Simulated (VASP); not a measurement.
# NbMoN (an interface model) in VASP: notebook

NbMoN (an interface model) is run at these levels: LDA; tasks: single point.

Program: VASP 6.6.1. These are calculated values, not measurements. Logs are shortened: lines on timing, memory, paths and dates and some standing lists are left out, and cuts for length are marked.

## Step 1: The cell of the first run

The cell holds layers of an interface, 12 atoms: a = 3.080 Å, b = 3.080 Å, c = 25.447 Å, α = 90.00°, β = 90.00°, γ = 90.00°.

## Step 2: Single point, LDA

Contents of INCAR:

```
SYSTEM = NbMoN
PREC = Accurate
ENCUT = 520
EDIFF = 1E-6
ISMEAR = 1
SIGMA = 0.1
LREAL = .False.
LASPH = .True.
NELM = 120
ALGO = Normal
ISIF = 2
LWAVE = .False.
LCHARG = .True.
LDIPOL = .True.
IDIPOL = 3
DIPOL = 0.5 0.5 0.463
GGA = CA
LELF = .True.
LVHAR = .True.
LVACPOTAV = .True.
NBANDS = 76
GGA_COMPAT = .False.
NELMDL = -8
```

Contents of KPOINTS:

```
regular mesh
0
Gamma
  8 8 1
  0 0 0
```

Contents of POSCAR:

```
NbMoN
1.0
    3.0799728014      0.0000000000      0.0000000000
    0.0000000000      3.0799728014      0.0000000000
    0.0000000000      0.0000000000     25.4474550257
Nb N Mo
4 4 4
Direct
    0.0000000000      0.0000000000      0.2357799628
    0.5000000000      0.5000000000      0.3228900684
    1.0000000000      1.0000000000      0.4030326667
    0.5000000000      0.5000000000      0.4980211850
    0.5000000000      0.5000000000      0.2357799628
    0.0000000000      1.0000000000      0.3158863411
    0.5000000000      0.5000000000      0.4113711557
    0.0000000000      1.0000000000      0.4886715441
    0.0000000000      0.0000000000      0.5709905029
    0.5000000000      0.5000000000      0.6301383435
    1.0000000000      0.0000000000      0.6940154914
    0.5000000000      0.5000000000      0.7480394448
```

Potentials or basis: VASP PAW LDA potentials, release 64 (Nb_sv, N, Mo_sv).

Launch:

```
cat potpaw_LDA.64/Nb_sv/POTCAR potpaw_LDA.64/N/POTCAR potpaw_LDA.64/Mo_sv/POTCAR > POTCAR
mpirun -np 1 vasp_std > vasp.out
```

OUTCAR:

```text
SYSTEM = NbMoN
   PREC = Accurate
   ENCUT = 520
   EDIFF = 1E-6
   ISMEAR = 1
   LREAL = .False.
   LASPH = .True.
   NELM = 120
   ISIF = 2
   GGA = CA
   NELMDL = -8

 ion  position               nearest neighbor table
   1  0.000  0.000  0.236-   6 2.04   5 2.18   5 2.18   5 2.18   5 2.18
   2  0.500  0.500  0.323-   6 2.19   6 2.19   6 2.19   6 2.19   5 2.22   7 2.25   3 2.98   3 2.98
                             3 2.98   3 2.98
   3  0.000  0.000  0.403-   8 2.18   7 2.19   7 2.19   7 2.19   7 2.19   6 2.22   2 2.98   2 2.98
                             2 2.98   2 2.98
   4  0.500  0.500  0.498-   8 2.19   8 2.19   8 2.19   8 2.19   7 2.21   9 2.86   9 2.86   9 2.86
                             9 2.86
   5  0.500  0.500  0.236-   1 2.18   1 2.18   1 2.18   1 2.18   2 2.22
   6  0.000  0.000  0.316-   1 2.04   2 2.19   2 2.19   2 2.19   2 2.19   3 2.22
   7  0.500  0.500  0.411-   3 2.19   3 2.19   3 2.19   3 2.19   4 2.21   2 2.25
   8  0.000  0.000  0.489-   9 2.09   3 2.18   4 2.19   4 2.19   4 2.19   4 2.19
   9  0.000  0.000  0.571-   8 2.09  10 2.65  10 2.65  10 2.65  10 2.65   4 2.86   4 2.86   4 2.86
                             4 2.86  11 3.13
  10  0.500  0.500  0.630-   9 2.65   9 2.65   9 2.65   9 2.65  11 2.72  11 2.72  11 2.72  11 2.72
                            12 3.00
  11  0.000  0.000  0.694-  12 2.58  12 2.58  12 2.58  12 2.58  10 2.72  10 2.72  10 2.72  10 2.72
                             9 3.13
  12  0.500  0.500  0.748-  11 2.58  11 2.58  11 2.58  11 2.58  10 3.00

  LATTYP: Found a simple tetragonal cell.
 ALAT       =     3.0799728014
 C/A-ratio  =     8.2622336841

  Lattice vectors:

 A1 = (   3.0799728014,   0.0000000000,   0.0000000000)
 A2 = (   0.0000000000,   3.0799728014,   0.0000000000)
 A3 = (   0.0000000000,   0.0000000000,  25.4474550257)

Analysis of symmetry for initial positions (statically):
=====================================================================
 Subroutine PRICEL returns:
 Original cell was already a primitive cell.

 Routine SETGRP: Setting up the symmetry group for a
 simple tetragonal supercell.

 Subroutine GETGRP returns: Found  8 space group operations
 (whereof  8 operations were pure point group operations)
 out of a pool of 16 trial point group operations.

The static configuration has the point symmetry C_4v.

Analysis of symmetry for dynamics (positions and initial velocities):
=====================================================================
 Subroutine PRICEL returns:
 Original cell was already a primitive cell.

 Routine SETGRP: Setting up the symmetry group for a
 simple tetragonal supercell.

 Subroutine GETGRP returns: Found  8 space group operations
 (whereof  8 operations were pure point group operations)
 out of a pool of 16 trial point group operations.

The dynamic configuration has the point symmetry C_4v.

 Subroutine INISYM returns: Found  8 space group operations
 (whereof  8 operations are pure point group operations),
 and found     1 'primitive' translations

----------------------------------------------------------------------------------------

                                     Primitive cell

  volume of cell :     241.4005

  direct lattice vectors                    reciprocal lattice vectors
     3.079972801  0.000000000  0.000000000     0.324678192  0.000000000  0.000000000
     0.000000000  3.079972801  0.000000000     0.000000000  0.324678192  0.000000000
     0.000000000  0.000000000 25.447455026     0.000000000  0.000000000  0.039296660

  length of vectors
     3.079972801  3.079972801 25.447455026     0.324678192  0.324678192  0.039296660

  position of ions in fractional coordinates (direct lattice)
     0.000000000  0.000000000  0.235779963
     0.500000000  0.500000000  0.322890068
     0.000000000  0.000000000  0.403032667
     0.500000000  0.500000000  0.498021185
     0.500000000  0.500000000  0.235779963
     0.000000000  0.000000000  0.315886341
     0.500000000  0.500000000  0.411371156
     0.000000000  0.000000000  0.488671544
     0.000000000  0.000000000  0.570990503
     0.500000000  0.500000000  0.630138344
     0.000000000  0.000000000  0.694015491
     0.500000000  0.500000000  0.748039445

  ion indices of the primitive-cell ions
   primitive index   ion index
                 1           1
                 2           2
[... 34 lines left out ...]

 Found     15 irreducible k-points:

 Following reciprocal coordinates:
            Coordinates               Weight
  0.000000  0.000000  0.000000      1.000000
  0.125000  0.000000  0.000000      4.000000
  0.250000  0.000000  0.000000      4.000000
  0.375000  0.000000  0.000000      4.000000
  0.500000  0.000000  0.000000      2.000000
  0.125000  0.125000  0.000000      4.000000
  0.250000  0.125000  0.000000      8.000000
  0.375000  0.125000  0.000000      8.000000
  0.500000  0.125000  0.000000      4.000000
  0.250000  0.250000  0.000000      4.000000
  0.375000  0.250000  0.000000      8.000000
  0.500000  0.250000  0.000000      4.000000
  0.375000  0.375000  0.000000      4.000000
  0.500000  0.375000  0.000000      4.000000
  0.500000  0.500000  0.000000      1.000000
   k-points           NKPTS =     15   k-points in BZ     NKDIM =     15   number of bands    NBANDS=     76
   number of dos      NEDOS =    301   number of ions     NIONS =     12
   total plane-waves  NPLWV = 110592
   dimension x,y,z NGX =    24 NGY =   24 NGZ =  192
   dimension x,y,z NGXF=    48 NGYF=   48 NGZF=  384
   ions per type =               4   4   4
   NGX,Y,Z   is equivalent  to a cutoff of  12.95, 12.95, 12.54 a.u.
   NGXF,Y,Z  is equivalent  to a cutoff of  25.91, 25.91, 25.09 a.u.
 SYSTEM =  NbMoN
   PREC   = accura    normal or accurate (medium, high low for compatibility)
   ISTART =      0    job   : 0-new  1-cont  2-samecut
   ICHARG =      2    charge: 1-file 2-atom 10-const
   ISPIN  =      1    spin polarized calculation?
   LNONCOLLINEAR =      F non collinear calculations
   LSORBIT =      F    spin-orbit coupling
   LASPH  =      T    aspherical Exc in radial PAW
   ENCUT  =  520.0 eV  38.22 Ry    6.18 a.u.   5.73  5.73 47.32*2*pi/ulx,y,z
   NELM   =    120;   NELMIN=  2; NELMDL= -8     # of ELM steps
   EDIFF  = 0.1E-05   stopping-criterion for ELM
   LREAL  =      F    real-space projection
   EDIFFG = 0.1E-04   stopping-criterion for IOM
   NSW    =      0    number of steps for IOM
   IBRION =     -1    ionic relax: 0-MD 1-quasi-New 2-CG
   NFREE  =      0    steps in history (QN), initial steepest desc. (CG)
   ISIF   =      2    stress and relaxation
   ISYM   =      2    0-nonsym 1-usesym 2-fastsym
   POTIM  = 0.5000    time-step for ionic-motion
   TEBEG  =    0.0;   TEEND  =   0.0 temperature during run
   PSTRESS=    0.0 pullay stress
   NELECT =     128.0000    total number of electrons
   NUPDOWN=      -1.0000    fix difference up-down
   EMIN   =  10.00;   EMAX   =-10.00  energy-range for DOS
   EFERMI =   0.00;   METHOD = LEGACY
   ISMEAR =     1;   SIGMA  =   0.10  broadening in eV -4-tet -1-fermi 0-gaus
   EFERMI_NEDOS =   21; number of points for ismear=-14 and -15
   IALGO  =     38    algorithm
   IMIX   =      4    mixing-type and parameters
     AMIX     =   0.40;   BMIX     =  1.00
     AMIX_MAG =   1.60;   BMIX_MAG =  1.00
  volume/ion in A,a.u.               =      20.12       135.75
  Fermi-wavevector in a.u.,A,eV,Ry     =   1.325050  2.503981 23.888514  1.755756
  Thomas-Fermi vector in A             =   2.454539
   LORBIT       =      0    0 simple, 1 ext, 2 COOP (PROOUT), +10 PAW based schemes
   GGA     = CA    functional components
   LHFCALC =     F    Hartree Fock is set to
   AEXX    =    0.0000 exact exchange contribution
   IVDW    =     0    specifies the selected vdW correction
   LEPSILON=     F    determine dielectric tensor
   LRPA    =     F    only Hartree local field effects (RPA)
 non-spin polarized calculation
 Methfessel and Paxton  Order N= 1 SIGMA  =   0.10
  energy-cutoff  :      520.00
  volume of cell :      241.40
 maximum number of plane-waves:      6556
 NGX is ok and might be reduce to    24
   NGX = 11   NGY = 11   NGZ = 95

 dipolmoment           0.000000      0.000000     -0.010302 electrons x Angstroem

 number of electron     127.9999977 magnetization

 dipolmoment           0.000000      0.000000      0.038875 electrons x Angstroem

 Free energy of the ion-electron system (eV)
  ---------------------------------------------------
  ext. energy  EPLUGINS =         0.00000000
  ---------------------------------------------------
  free energy    TOTEN  =      -136.85423409 eV

  energy without entropy =     -136.84820452  energy(sigma->0) =     -136.85222423

 E-fermi :   6.5410     XC(G=0):  -9.0498

 val. band max:        6.5121510635   @ k =   0.5000   0.3750   0.0000
 cond. band min:       6.5418451795   @ k =   0.5000   0.2500   0.0000
 fundamental gap:      0.0296941160
 Fermi energy:         6.5410018729

 k-point     1 :       0.0000    0.0000    0.0000
  band No.  band energies     occupation
      1     -54.1069      2.00000
      2     -53.9074      2.00000
      3     -53.6744      2.00000
      4     -53.4420      2.00000
      5     -49.4286      2.00000
      6     -49.3829      2.00000
[... 1174 lines left out ...]
     75       9.3522      0.00000
     76       9.4191      0.00000

------------------------ aborting loop because EDIFF is reached ----------------------------------------

  FORCE on cell =-STRESS in cart. coord.  units (eV):
  Direction    XX          YY          ZZ          XY          YZ          ZX
  --------------------------------------------------------------------------------------
  -------------------------------------------------------------------------------------
  Total       -5.4535032     -5.4535032      0.3679437      0.0000000     -0.0000000      0.0000000
  in kB      -36.1949546    -36.1949546      2.4420462      0.0000000     -0.0000000      0.0000000
  external PRESSURE =     -23.3159544 kB  Pullay stress =       0.0000000 kB

 VOLUME and BASIS-vectors are now :
 -----------------------------------------------------------------------------
  energy-cutoff  :      520.00
  volume of cell :      241.40
      direct lattice vectors                 reciprocal lattice vectors
     3.079972801  0.000000000  0.000000000     0.324678192  0.000000000  0.000000000
     0.000000000  3.079972801  0.000000000     0.000000000  0.324678192  0.000000000
     0.000000000  0.000000000 25.447455026     0.000000000  0.000000000  0.039296660

 POSITION                                       TOTAL-FORCE (eV/Angst)
 -----------------------------------------------------------------------------------
      0.00000      0.00000      6.00000        -0.000000     -0.000000      1.080800
      1.53999      1.53999      8.21673        -0.000000     -0.000000     -0.005282
      0.00000      0.00000     10.25616        -0.000000     -0.000000      0.010107
      1.53999      1.53999     12.67337        -0.000000      0.000000     -0.021000
      1.53999      1.53999      6.00000        -0.000000     -0.000000     -1.082751
      0.00000      0.00000      8.03850        -0.000000     -0.000000     -0.003408
      1.53999      1.53999     10.46835        -0.000000      0.000000     -0.009354
      0.00000      0.00000     12.43545        -0.000000     -0.000000     -0.017320
      0.00000      0.00000     14.53026        -0.000000      0.000000     -0.029406
      1.53999      1.53999     16.03542        -0.000000     -0.000000      0.011116
      0.00000      0.00000     17.66093        -0.000000     -0.000000     -0.027805
      1.53999      1.53999     19.03570         0.000000     -0.000000      0.094303
 -----------------------------------------------------------------------------------
    total drift:                                0.000000     -0.000000      0.005378

  FREE ENERGIE OF THE ION-ELECTRON SYSTEM (eV)
  ---------------------------------------------------
  free  energy   TOTEN  =      -136.8542340925 eV

  energy  without entropy=     -136.8482045182  energy(sigma->0) =     -136.85222423

 vacuum level on the upper side and lower side of the slab        10.628         9.895
```

Wall time 14 min (1 thread of Oxide Virtual Turin-like, shared host); peak memory 0.36 GiB.

Results:

```
Free energy            : -136.8542 eV
Largest force          : 1.083 eV/Å
Band gap on the k mesh : zero (bands 64 and 65 overlap by 1.29 eV)
```

Forces in eV/Å, atoms in the order of the input:
```
Nb   0.000  0.000  1.081
Nb   0.000  0.000 -0.005
Nb   0.000  0.000  0.010
Nb   0.000  0.000 -0.021
N    0.000  0.000 -1.083
N    0.000  0.000 -0.003
N    0.000  0.000 -0.009
N    0.000  0.000 -0.017
Mo   0.000  0.000 -0.029
Mo   0.000  0.000  0.011
Mo   0.000  0.000 -0.028
Mo   0.000  0.000  0.094
```

## Step 3: Single point, LDA

Contents of INCAR:

```
PREC = Accurate
ENCUT = 520
EDIFF = 1E-6
ISMEAR = 1
SIGMA = 0.1
LREAL = F
LASPH = T
NELM = 120
ALGO = Normal
ISIF = 2
LWAVE = F
LCHARG = F
LDIPOL = T
IDIPOL = 3
DIPOL = 0.5 0.5 0.463
GGA = CA
NBANDS = 76
GGA_COMPAT = F
NELMDL = -8
```

Contents of KPOINTS:

```
Automatic mesh
0
Gamma
  12 12 1
```

Contents of POSCAR:

```
NbMoN
1.0
    3.0799728014      0.0000000000      0.0000000000
    0.0000000000      3.0799728014      0.0000000000
    0.0000000000      0.0000000000     25.4474550257
Nb N Mo
4 4 4
Direct
    0.0000000000      0.0000000000      0.2357799628
    0.5000000000      0.5000000000      0.3230108980
    1.0000000000      1.0000000000      0.4025877685
    0.5000000000      0.5000000000      0.4978221434
    0.5000000000      0.5000000000      0.2357799628
    0.0000000000      1.0000000000      0.3158944901
    0.5000000000      0.5000000000      0.4111564419
    0.0000000000      1.0000000000      0.4884421179
    0.0000000000      0.0000000000      0.5707790604
    0.5000000000      0.5000000000      0.6299271844
    1.0000000000      0.0000000000      0.6938142733
    0.5000000000      0.5000000000      0.7480308103
```

Potentials or basis: VASP PAW LDA potentials, release 64 (Nb_sv, N, Mo_sv).

Launch:

```
cat potpaw_LDA.64/Nb_sv/POTCAR potpaw_LDA.64/N/POTCAR potpaw_LDA.64/Mo_sv/POTCAR > POTCAR
mpirun -np 1 vasp_std > vasp.out
```

Wall time 25 min (1 thread of Oxide Virtual Turin-like, shared host); peak memory 0.49 GiB.

It converged, with:

```
Free energy            : -136.8523 eV
Largest force          : 1.139 eV/Å
Band gap on the k mesh : zero (bands 64 and 65 overlap by 1.34 eV)
```

Forces in eV/Å, atoms in the order of the input:
```
Nb   0.000  0.000  1.113
Nb   0.000  0.000 -0.005
Nb   0.000  0.000  0.000
Nb   0.000  0.000 -0.033
N    0.000  0.000 -1.139
N    0.000  0.000  0.012
N    0.000  0.000 -0.010
N    0.000  0.000 -0.015
Mo   0.000  0.000 -0.010
Mo   0.000  0.000  0.014
Mo   0.000  0.000 -0.007
Mo   0.000  0.000  0.080
```

Levels at points of the mesh, in eV from the Fermi level:
```
           k point  band 60  band 61  band 62  band 63  band 64  band 65  band 66  band 67
(0.00, 0.00, 0.00)    -1.40    -1.04    -1.04    -0.96    -0.77    -0.51    -0.51    -0.17
(0.50, 0.00, 0.00)    -0.42     0.03     0.29     0.50     0.73     0.83     0.83     1.35
(0.50, 0.50, 0.00)    -1.89    -0.46    -0.46    -0.16    -0.16     1.69     1.73     2.31
```

The gap in the log of VASP goes by the Fermi energy; the results here count the filled bands.